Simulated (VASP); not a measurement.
# MgF2 (P4_2/mnm) in VASP: a series of runs, part 2 of 2

VASP 6.6.1. The steps go on from the part before.

## Step 3: Single point, r2SCAN (strain +4.0%)

The input, POSCAR:

```
MgF2
1.0
    4.8068966344      0.0000000000      0.0000000000
    0.0000000000      4.8068966344      0.0000000000
    0.0000000000      0.0000000000      3.1679562299
Mg F
2 4
Direct
    0.0000000000      0.0000000000      0.0000000000
    0.5000000000      0.5000000000      0.5000000000
    0.3061403296      0.3061403296      0.0000000000
    0.1938596704      0.8061403296      0.5000000000
    0.8061403296      0.1938596704      0.5000000000
    0.6938596704      0.6938596704      0.0000000000
```

The input, INCAR.step1:

```
SYSTEM = MgF2
ALGO     = Normal         ! electronic algorithm
EDIFF    = 1E-5           ! SCF threshold, eV
ENCUT    = 920            ! plane-wave cutoff, eV
GGA      = PE             ! functional
GGA_COMPAT= .False.      
ISMEAR   = 0              ! smearing method
LASPH    = .True.         ! aspherical terms in the spheres
LCHARG   = .False.        ! write CHGCAR
LREAL    = .False.        ! projectors in reciprocal space
LWAVE    = .True.         ! write WAVECAR
NBANDS   = 33             ! bands
NELM     = 120            ! most SCF steps
PREC     = Accurate       ! precision mode
SIGMA    = 0.01           ! smearing width, eV
```

The input, INCAR.step2:

```
SYSTEM = MgF2
ALGO     = Normal         ! electronic algorithm
EDIFF    = 1E-6           ! SCF threshold, eV
ENCUT    = 920            ! plane-wave cutoff, eV
GGA_COMPAT= .False.      
ISIF     = 2              ! what is computed and relaxed
ISMEAR   = 0              ! smearing method
ISTART   = 1            
LASPH    = .True.         ! aspherical terms in the spheres
LCHARG   = .True.         ! write CHGCAR
LELF     = .True.         ! ELF
LMIXTAU  = .True.       
LREAL    = .False.        ! projectors in reciprocal space
LVHAR    = .True.       
LWAVE    = .False.        ! write WAVECAR
METAGGA  = R2SCAN         ! meta-GGA
NBANDS   = 33             ! bands
NELM     = 120            ! most SCF steps
PREC     = Accurate       ! precision mode
SIGMA    = 0.01           ! smearing width, eV
```

The input, KPOINTS:

```
k-points
0
Gamma
  6 6 8
  0 0 0
```

Potentials or basis: VASP PAW PBE potentials, release 64 (Mg_sv, F).

Started as:

```sh
$ cat potpaw_PBE.64/Mg_sv/POTCAR potpaw_PBE.64/F/POTCAR > POTCAR
$ cp INCAR.step1 INCAR
$ mpirun -np 1 vasp_std > vasp.out
$ cp INCAR.step2 INCAR
$ mpirun -np 1 vasp_std > vasp.out
```

OUTCAR:

```text
SYSTEM = MgF2
   EDIFF = 1E-6
   ENCUT = 920
   ISIF = 2
   ISMEAR = 0
   ISTART = 1
   LASPH = .True.
   LREAL = .False.
   METAGGA = R2SCAN
   NELM = 120
   PREC = Accurate

 ion  position               nearest neighbor table
   1  0.000  0.000  0.000-   4 2.06   5 2.06   4 2.06   5 2.06   3 2.08   6 2.08
   2  0.500  0.500  0.500-   3 2.06   6 2.06   3 2.06   6 2.06   5 2.08   4 2.08
   3  0.306  0.306  0.000-   2 2.06   2 2.06   1 2.08
   4  0.194  0.806  0.500-   1 2.06   1 2.06   2 2.08
   5  0.806  0.194  0.500-   1 2.06   1 2.06   2 2.08
[... 1075 lines left out ...]
  -------------------------------------------------------------------------------------
  Total       -4.0170184     -4.0170184     -4.6690864      0.0000000      0.0000000      0.0000000
  in kB      -87.9236406    -87.9236406   -102.1959659      0.0000000      0.0000000      0.0000000
  external PRESSURE =     -92.6810824 kB  Pullay stress =       0.0000000 kB

 VOLUME and BASIS-vectors are now :
 -----------------------------------------------------------------------------
  energy-cutoff  :      920.00
  volume of cell :       73.20
      direct lattice vectors                 reciprocal lattice vectors
     4.806896634  0.000000000  0.000000000     0.208034430  0.000000000  0.000000000
     0.000000000  4.806896634  0.000000000     0.000000000  0.208034430  0.000000000
     0.000000000  0.000000000  3.167956230     0.000000000  0.000000000  0.315660927

 POSITION                                       TOTAL-FORCE (eV/Angst)
 -----------------------------------------------------------------------------------
      0.00000      0.00000      0.00000         0.000000     -0.000000     -0.000000
      2.40345      2.40345      1.58398         0.000000     -0.000000     -0.000000
      1.47158      1.47158      0.00000        -0.008231     -0.008231      0.000000
      0.93186      3.87503      1.58398         0.008231     -0.008231      0.000000
      3.87503      0.93186      1.58398        -0.008231      0.008231     -0.000000
      3.33531      3.33531      0.00000         0.008231      0.008231     -0.000000
 -----------------------------------------------------------------------------------
    total drift:                               -0.000000      0.000000     -0.000000

  FREE ENERGIE OF THE ION-ELECTRON SYSTEM (eV)
  ---------------------------------------------------
  free  energy   TOTEN  =       -43.5747787895 eV

  energy  without entropy=      -43.5747787895  energy(sigma->0) =      -43.57477879
```

OUTCAR.step1:

```text
SYSTEM = MgF2
   EDIFF = 1E-5
   ENCUT = 920
   GGA = PE
   ISMEAR = 0
   LASPH = .True.
   LREAL = .False.
   NELM = 120
[... 1102 lines left out ...]
      0.93186      3.87503      1.58398         0.031347     -0.031347     -0.000000
      3.87503      0.93186      1.58398        -0.031347      0.031347     -0.000000
      3.33531      3.33531      0.00000         0.031347      0.031347     -0.000000
 -----------------------------------------------------------------------------------
    total drift:                               -0.000000      0.000000     -0.000000

  FREE ENERGIE OF THE ION-ELECTRON SYSTEM (eV)
  ---------------------------------------------------
  free  energy   TOTEN  =       -31.4098864493 eV

  energy  without entropy=      -31.4098864493  energy(sigma->0) =      -31.40988645
```

It took 8.4 min on 1 thread of Intel Xeon Platinum 8488C (Sapphire Rapids), shared host; peak memory 0.42 GiB.

Results:

| Quantity | Value |
| --- | --- |
| Free energy | -43.5748 eV |
| Pressure | -9.3 GPa |
| Largest force | 0.012 eV/Å |
| Band gap on the k mesh | 7.29 eV |

Forces in eV/Å, atoms in the order of the input:
```
Mg   0.000  0.000  0.000
Mg   0.000  0.000  0.000
F   -0.008 -0.008  0.000
F    0.008 -0.008  0.000
F   -0.008  0.008  0.000
F    0.008  0.008  0.000
```

Stress tensor (GPa, compression positive):
```
 -8.79   0.00   0.00
  0.00  -8.79   0.00
  0.00   0.00 -10.22
```

Caveat: the cell differs from its parent crystal (strain +4.0%); the cell stands under tension; the structure was generated, so it needn't be the stable form of MgF2; the PAW data sets were made with another functional, which shifts forces and pressure a little. A k mesh can miss the band edges.
